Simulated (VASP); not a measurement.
# H22SO10 in VASP: single point with PBE+D3(BJ)

Aim: the single point of H22SO10 with PBE+D3(BJ).

Program: VASP 6.6.1. These are calculated values, not measurements. Logs are shortened: lines on timing, memory, paths and dates and some standing lists are left out, and cuts for length are marked.

## 1. The cell of the first run

The cell holds a disordered packing, 33 atoms: a = 6.568 Å, b = 6.625 Å, c = 6.023 Å, α = 90.00°, β = 90.00°, γ = 90.00°.

## 2. Single point, PBE+D3(BJ)

Contents of INCAR:

```
SYSTEM = H22SO10
ALGO     = Normal         ! electronic algorithm
EDIFF    = 1E-6           ! SCF threshold, eV
ENCUT    = 520            ! plane-wave cutoff, eV
GGA      = PE             ! functional
GGA_COMPAT= .False.      
ISIF     = 2              ! what is computed and relaxed
ISMEAR   = -1             ! smearing method
IVDW     = 12             ! dispersion correction
LASPH    = .True.         ! aspherical terms in the spheres
LCHARG   = .True.         ! write CHGCAR
LELF     = .True.         ! ELF
LREAL    = Auto         
LVHAR    = .True.       
LWAVE    = .False.        ! write WAVECAR
NBANDS   = 66             ! bands
NELM     = 120            ! most SCF steps
PREC     = Accurate       ! precision mode
SIGMA    = 0.02           ! smearing width, eV
```

Contents of KPOINTS:

```
k-points
0
Gamma
  1 1 1
  0 0 0
```

Contents of POSCAR:

```
H22SO10
1.0
    6.5676690000      0.0000000000      0.0000000000
    0.0000000000      6.6250690000      0.0000000000
    0.0000000000      0.0000000000      6.0229080000
O H S
10 22 1
Direct
   -0.1325279943      0.6633742230      1.0441799875
    0.5042123773      0.6305292820      0.5933014418
    0.4151853572      0.0407995751      0.6959760966
    0.0654570137      0.1879829478      0.9841093372
    0.0693853481      0.8090028949      0.6684810726
    0.1955792839      0.2006771552      0.3813938383
    0.6169159865     -0.1076969915      0.2414946401
    0.7527784972      0.3780941753      0.3592616723
    0.2138506067      0.7690787824      0.2048678147
    0.9059074079      0.3817016849      0.7066852092
    0.0227934751      0.6632232811      1.0627424493
   -0.1308683492      0.5496395585      0.9419868276
    0.5807692196      0.7323093541      0.4990446475
    0.4335937149      0.5553149711      0.4703873943
    0.5168652683      0.0731313138      0.8163830495
    0.5088563385      0.0327090933      0.5822768669
    0.1959599365      0.2716047184      1.0191920581
   -0.0525452790      0.2494313644      1.0625930199
    0.0227325707      0.8439308330      0.8184750622
    0.2219661192      0.8296215481      0.6788913262
    0.0715170025      0.2363296141      0.4326481494
    0.2809368134      0.2223825895      0.5199813778
    0.6835301840      0.0276072596      0.2853272871
    0.7148350503     -0.1735680036      0.1265003550
    0.7926099808      0.3731583777      0.5255268717
    0.8376640175      0.4814742307      0.2843809004
    0.1384509481      0.8383459855      0.3063304304
    0.3098816338      0.8672664390      0.1537131233
    1.0158855448      0.2875894576      0.7536724785
    0.9441401508      0.5181681881      0.6542520656
    0.4214432853      0.4305313650      0.8142578303
    0.4145610870      0.4709837739      1.1098957514
    0.5563465516      0.3908789478      0.9911657292
```

Potentials or basis: VASP PAW PBE potentials, release 64 (O, H, S).

Command:

```bash
$ cat potpaw_PBE.64/O/POTCAR potpaw_PBE.64/H/POTCAR potpaw_PBE.64/S/POTCAR > POTCAR
$ mpirun -np 1 vasp_gam > vasp.out
```

OUTCAR:

```text
SYSTEM = H22SO10
   EDIFF = 1E-6
   ENCUT = 520
   GGA = PE
   ISIF = 2
   ISMEAR = -1
   IVDW = 12
   LASPH = .True.
   LREAL = Auto
   NELM = 120
   PREC = Accurate
 IVDW          = 12

 ion  position               nearest neighbor table
   1  0.867  0.663  0.044-  12 0.97  11 1.03
   2  0.504  0.631  0.593-  14 1.01  13 1.01
   3  0.415  0.041  0.696-  16 0.92  15 1.01
   4  0.065  0.188  0.984-  18 0.99  17 1.04
   5  0.069  0.809  0.668-  19 0.98  20 1.01
   6  0.196  0.201  0.381-  21 0.90  22 1.02
   7  0.617  0.892  0.241-  23 1.03  24 1.04
   8  0.753  0.378  0.359-  26 0.99  25 1.04
   9  0.214  0.769  0.205-  27 0.91  28 0.96
  10  0.906  0.382  0.707-  30 0.99  29 1.00  25 1.32
  11  0.023  0.663  0.063-   1 1.03
  12  0.869  0.550  0.942-   1 0.97
  13  0.581  0.732  0.499-   2 1.01
  14  0.434  0.555  0.470-   2 1.01
  15  0.517  0.073  0.816-   3 1.01
  16  0.509  0.033  0.582-   3 0.92
  17  0.196  0.272  0.019-   4 1.04
  18  0.947  0.249  0.063-   4 0.99
  19  0.023  0.844  0.818-   5 0.98
  20  0.222  0.830  0.679-   5 1.01
  21  0.072  0.236  0.433-   6 0.90
  22  0.281  0.222  0.520-   6 1.02
  23  0.684  0.028  0.285-   7 1.03
  24  0.715  0.826  0.127-   7 1.04
  25  0.793  0.373  0.526-   8 1.04  10 1.32
  26  0.838  0.481  0.284-   8 0.99
  27  0.138  0.838  0.306-   9 0.91
  28  0.310  0.867  0.154-   9 0.96
  29  0.016  0.288  0.754-  10 1.00
  30  0.944  0.518  0.654-  10 0.99
  31  0.421  0.431  0.814-  33 1.41
  32  0.415  0.471  0.110-  33 1.29
  33  0.556  0.391  0.991-  32 1.29  31 1.41

  LATTYP: Found a simple orthorhombic cell.
 ALAT       =     6.0229080000
 B/A-ratio  =     1.0904481689
 C/A-ratio  =     1.0999784489

  Lattice vectors:

 A1 = (   0.0000000000,   0.0000000000,   6.0229080000)
 A2 = (   6.5676690000,   0.0000000000,   0.0000000000)
 A3 = (   0.0000000000,   6.6250690000,   0.0000000000)

Analysis of symmetry for initial positions (statically):
=====================================================================
 Subroutine PRICEL returns:
 Original cell was already a primitive cell.

 Routine SETGRP: Setting up the symmetry group for a
 simple orthorhombic supercell.

 Subroutine GETGRP returns: Found  1 space group operations
 (whereof  1 operations were pure point group operations)
 out of a pool of  8 trial point group operations.

The static configuration has the point symmetry C_1 .

Analysis of symmetry for dynamics (positions and initial velocities):
=====================================================================
 Subroutine PRICEL returns:
 Original cell was already a primitive cell.

 Routine SETGRP: Setting up the symmetry group for a
 simple orthorhombic supercell.

 Subroutine GETGRP returns: Found  1 space group operations
 (whereof  1 operations were pure point group operations)
 out of a pool of  8 trial point group operations.

The dynamic configuration has the point symmetry C_1 .

 Subroutine INISYM returns: Found  1 space group operations
 (whereof  1 operations are pure point group operations),
 and found     1 'primitive' translations

----------------------------------------------------------------------------------------

                                     Primitive cell

  volume of cell :     262.0643

  direct lattice vectors                    reciprocal lattice vectors
     6.567669000  0.000000000  0.000000000     0.152261023  0.000000000  0.000000000
     0.000000000  6.625069000  0.000000000     0.000000000  0.150941824  0.000000000
     0.000000000  0.000000000  6.022908000     0.000000000  0.000000000  0.166032754

  length of vectors
     6.567669000  6.625069000  6.022908000     0.152261023  0.150941824  0.166032754

  position of ions in fractional coordinates (direct lattice)
     0.867472006  0.663374223  0.044179988
     0.504212377  0.630529282  0.593301442
     0.415185357  0.040799575  0.695976097
     0.065457014  0.187982948  0.984109337
     0.069385348  0.809002895  0.668481073
     0.195579284  0.200677155  0.381393838
[... 25 lines left out ...]
     0.414561087  0.470983774  0.109895751
     0.556346552  0.390878948  0.991165729

  ion indices of the primitive-cell ions
   primitive index   ion index
                 1           1
                 2           2
                 3           3
                 4           4
                 5           5
                 6           6
[... 25 lines left out ...]
                32          32
                33          33

----------------------------------------------------------------------------------------

 KPOINTS: k-points

Automatic generation of k-mesh.
 Grid dimensions read from file:
 generate k-points for:    1    1    1

 Generating k-lattice:

  Cartesian coordinates                     Fractional coordinates (reciprocal lattice)
     0.152261023  0.000000000  0.000000000     1.000000000  0.000000000  0.000000000
     0.000000000  0.150941824  0.000000000     0.000000000  1.000000000  0.000000000
     0.000000000  0.000000000  0.166032754     0.000000000  0.000000000  1.000000000

  Length of vectors
     0.152261023  0.150941824  0.166032754

  Shift w.r.t. Gamma in fractional coordinates (k-lattice)
     0.000000000  0.000000000  0.000000000

 Subroutine IBZKPT returns following result:
 ===========================================

 Found      1 irreducible k-points:

 Following reciprocal coordinates:
            Coordinates               Weight
  0.000000  0.000000  0.000000      1.000000
   k-points           NKPTS =      1   k-points in BZ     NKDIM =      1   number of bands    NBANDS=     66
   number of dos      NEDOS =    301   number of ions     NIONS =     33
   total plane-waves  NPLWV = 120000
   dimension x,y,z NGX =    50 NGY =   50 NGZ =   48
   dimension x,y,z NGXF=   100 NGYF=  100 NGZF=   96
   ions per type =              10  22   1
   NGX,Y,Z   is equivalent  to a cutoff of  12.66, 12.55, 13.25 a.u.
   NGXF,Y,Z  is equivalent  to a cutoff of  25.31, 25.09, 26.50 a.u.
 SYSTEM =  H22SO10
   PREC   = accura    normal or accurate (medium, high low for compatibility)
   ISTART =      0    job   : 0-new  1-cont  2-samecut
   ICHARG =      2    charge: 1-file 2-atom 10-const
   ISPIN  =      1    spin polarized calculation?
   LNONCOLLINEAR =      F non collinear calculations
   LSORBIT =      F    spin-orbit coupling
   LASPH  =      T    aspherical Exc in radial PAW
   ENCUT  =  520.0 eV  38.22 Ry    6.18 a.u.  12.21 12.32 11.20*2*pi/ulx,y,z
   NELM   =    120;   NELMIN=  2; NELMDL= -5     # of ELM steps
   EDIFF  = 0.1E-05   stopping-criterion for ELM
   LREAL  =      T    real-space projection
   EDIFFG = 0.1E-04   stopping-criterion for IOM
   NSW    =      0    number of steps for IOM
   IBRION =     -1    ionic relax: 0-MD 1-quasi-New 2-CG
   NFREE  =      0    steps in history (QN), initial steepest desc. (CG)
   ISIF   =      2    stress and relaxation
   ISYM   =      2    0-nonsym 1-usesym 2-fastsym
   POTIM  = 0.5000    time-step for ionic-motion
   TEBEG  =    0.0;   TEEND  =   0.0 temperature during run
   PSTRESS=    0.0 pullay stress
   NELECT =      88.0000    total number of electrons
   NUPDOWN=      -1.0000    fix difference up-down
   EMIN   =  10.00;   EMAX   =-10.00  energy-range for DOS
   EFERMI =   0.00;   METHOD = LEGACY
   ISMEAR =    -1;   SIGMA  =   0.02  broadening in eV -4-tet -1-fermi 0-gaus
   EFERMI_NEDOS =   21; number of points for ismear=-14 and -15
   IALGO  =     38    algorithm
   IMIX   =      4    mixing-type and parameters
     AMIX     =   0.40;   BMIX     =  1.00
     AMIX_MAG =   1.60;   BMIX_MAG =  1.00
  volume/ion in A,a.u.               =       7.94        53.59
  Fermi-wavevector in a.u.,A,eV,Ry     =   1.137889  2.150298 17.616695  1.294791
  Thomas-Fermi vector in A             =   2.274593
   LORBIT       =      0    0 simple, 1 ext, 2 COOP (PROOUT), +10 PAW based schemes
   GGA     = PE    functional components
   LHFCALC =     F    Hartree Fock is set to
   AEXX    =    0.0000 exact exchange contribution
   IVDW    =    12    specifies the selected vdW correction
   LEPSILON=     F    determine dielectric tensor
   LRPA    =     F    only Hartree local field effects (RPA)
 non-spin polarized calculation
  energy-cutoff  :      520.00
  volume of cell :      262.06
 maximum number of plane-waves:      3566
 NGX is ok and might be reduce to    50
   NGX = 25   NGY = 25   NGZ = 23

 number of electron      87.9999987 magnetization

 Free energy of the ion-electron system (eV)
  ---------------------------------------------------
  ext. energy  EPLUGINS =         0.00000000
  ---------------------------------------------------
  free energy    TOTEN  =      -152.56898887 eV

  energy without entropy =     -152.56898887  energy(sigma->0) =     -152.56898887

 E-fermi :  -0.5305     XC(G=0):  -8.0539

 val. band max:       -1.0739446061   @ k =   0.0000   0.0000   0.0000
 cond. band min:       2.3788713919   @ k =   0.0000   0.0000   0.0000
 fundamental gap:      3.4528159980
 Fermi energy:        -0.5305436137

 k-point     1 :       0.0000    0.0000    0.0000
  band No.  band energies     occupation
      1     -22.1596      2.00000
      2     -21.5985      2.00000
      3     -21.4603      2.00000
      4     -20.9875      2.00000
      5     -20.7560      2.00000
      6     -20.5683      2.00000
[... 48 lines left out ...]
     55       7.6625      0.00000
     56       7.6699      0.00000
 [bands above 56 left out]

------------------------ aborting loop because EDIFF is reached ----------------------------------------

 Edisp (eV)   -1.68245

 E8    (eV) :    -0.3725

  FORCE on cell =-STRESS in cart. coord.  units (eV):
  Direction    XX          YY          ZZ          XY          YZ          ZX
  --------------------------------------------------------------------------------------
  -------------------------------------------------------------------------------------
  Total       7.18798     3.32442    15.13289    -3.66116     0.75241    -2.69398
  in kB      43.94498    20.32447    92.51766   -22.38316     4.59999   -16.47013
  external pressure =       52.26 kB  Pullay stress =        0.00 kB

 VOLUME and BASIS-vectors are now :
 -----------------------------------------------------------------------------
  energy-cutoff  :      520.00
  volume of cell :      262.06
      direct lattice vectors                 reciprocal lattice vectors
     6.567669000  0.000000000  0.000000000     0.152261023  0.000000000  0.000000000
     0.000000000  6.625069000  0.000000000     0.000000000  0.150941824  0.000000000
     0.000000000  0.000000000  6.022908000     0.000000000  0.000000000  0.166032754

 POSITION                                       TOTAL-FORCE (eV/Angst)
 -----------------------------------------------------------------------------------
      5.69727      4.39490      0.26609         2.671655     -0.444211      0.023539
      3.31150      4.17730      3.57340        -0.257393      0.576986     -1.985083
      2.72680      0.27030      4.19180        -0.066040      0.686925      3.182962
      0.42990      1.24540      5.92720         1.413884      0.621595      0.159952
      0.45570      5.35970      4.02620         0.771403     -0.227172      0.311845
      1.28450      1.32950      2.29710         5.037181     -0.287050      0.292814
[... 25 lines left out ...]
      2.72270      3.12030      0.66189        -0.960186      0.577002      1.514453
      3.65390      2.58960      5.96970        -1.515362     -0.831351     -1.781876
 -----------------------------------------------------------------------------------
    total drift:                               -0.006378     -0.001733      0.000949

  FREE ENERGIE OF THE ION-ELECTRON SYSTEM (eV)
  ---------------------------------------------------
  free  energy   TOTEN  =      -154.2514381860 eV

  energy  without entropy=     -154.2514381860  energy(sigma->0) =     -154.25143819
```

Run time: 64 s. Hardware: 1 thread of Intel Xeon 8481C, shared host; peak memory 0.32 GiB.

Results:

```yaml
Free_energy: -154.2514 eV
Pressure: 5.2 GPa
Largest_force: 5.054 eV/Å
Band_gap_on_the_k_mesh: 3.45 eV
Dispersion_energy_per_atom: -0.051 eV
```

Forces on the atoms (eV/Å):
```
O    2.672 -0.444  0.024
O   -0.257  0.577 -1.985
O   -0.066  0.687  3.183
O    1.414  0.622  0.160
O    0.771 -0.227  0.312
O    5.037 -0.287  0.293
O    1.688  1.969 -0.108
O    0.207 -0.556 -1.075
O    1.554 -2.657 -2.419
O   -0.308  1.433  0.316
H   -0.758  1.344  0.823
H   -1.264 -0.314 -0.684
H   -0.672 -0.799  0.419
H    0.637  0.667  0.924
H   -1.325 -0.037  0.024
H    1.604 -0.589 -2.961
H   -1.834 -1.481  0.175
H    0.928 -0.307  0.043
H   -0.037  0.093 -0.506
H   -1.070 -0.123 -0.196
H   -4.374  1.046  1.006
H   -0.503 -0.731 -1.277
H   -0.852 -1.721 -0.912
H   -0.842  0.428  1.364
H   -0.423 -0.305 -1.386
H   -0.646 -0.128  0.337
H   -2.138  1.929  2.841
H    0.963  0.440 -0.293
H    0.132  0.046  0.762
H    0.963 -0.036  0.341
H    1.274 -0.286  0.722
H   -0.960  0.577  1.514
S   -1.515 -0.831 -1.782
```

Stress tensor (GPa, compression positive):
```
 4.39 -2.24 -1.65
-2.24  2.03  0.46
-1.65  0.46  9.25
```

Levels at points of the mesh, in eV from the valence-band top:
```
           k point  band 40  band 41  band 42  band 43  band 44  band 45  band 46  band 47  band 48  band 49
(0.00, 0.00, 0.00)    -1.34    -1.17    -1.03    -0.40     0.00     3.45     5.45     6.04     6.62     7.18
```

Caveat: the k points lie up to 1.04 Å⁻¹ apart; the atoms stand as in a frame of molecular dynamics.
